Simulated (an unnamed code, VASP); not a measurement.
**Sc2As3Se3: VASP beside the unnamed code**

```
Sc As Se
1.0
     4.52777    0.00000    0.00000
     0.00000    4.62464    0.00000
     0.00000    0.00000    8.76450
Sc As Se
2 3 3
Cartesian
  0.0000 0.0000 2.1558
  0.0000 0.0000 6.6087
  2.2639 2.3123 2.2120
  2.2639 2.3123 6.5525
  0.0000 2.3123 4.3822
  0.0000 2.3123 0.0000
  2.2639 0.0000 4.3822
  2.2639 0.0000 0.0000
```

Change from the starting cell: species swapped into the Ce2In3Sn3 type (Pmmm, No. 47).

Alike in both runs: task relaxation of cell and atoms; functional PBE; k mesh 4 × 4 × 2; occupations gaussian, width 0.2 eV; no spin polarisation.

|  | VASP | unnamed code |
| --- | --- | --- |
| version | VASP 6.6.1 | unnamed code |
| potentials or method | VASP PAW PBE potentials, release 64 (Sc_sv, As, Se) | scalar-relativistic, plane waves, PAW |
| plane-wave cutoff (eV) | 600 | 420 |
| valence electrons in the cell | 55 | 115 |

|  | VASP | unnamed code | unnamed code less VASP |
| --- | --- | --- | --- |
| gap on the k mesh at the Fermi level, each at its own relaxed structure (eV) | none | none | - |
| relaxed volume (Å³/atom) | 20.96 | 20.77 | -0.197 |
| relaxed length of the cell vector where the two differ most in proportion (Å) | 5.794 | 5.738 | -0.0566 |

A gap of «none» marks a metal or a gap that the smearing closes. VASP's potentials hold 55 valence electrons a cell and the unnamed code's 115, so a difference there can come from the potentials and not from the codes.

Run times:

|  | VASP | unnamed code |
| --- | --- | --- |
| wall time | not given | 115 s |
| run on | 1 core | 1 thread |
| processor | Intel Xeon 6975P-C (Granite Rapids) | Intel Xeon 6975P-C (Granite Rapids) |
| launch command | `mpirun -np 1 vasp_std > vasp.out` | `dft run input.yaml --threads 1 --pin off --max-ram 2560MiB --backend cpu --events-out ev --progress --plain --runs-dir out` |

Each time is that of a single run on a host shared with other jobs, which can slow it. The unnamed code's time covers its whole relaxation, of 14 steps. The unnamed code was a development build.
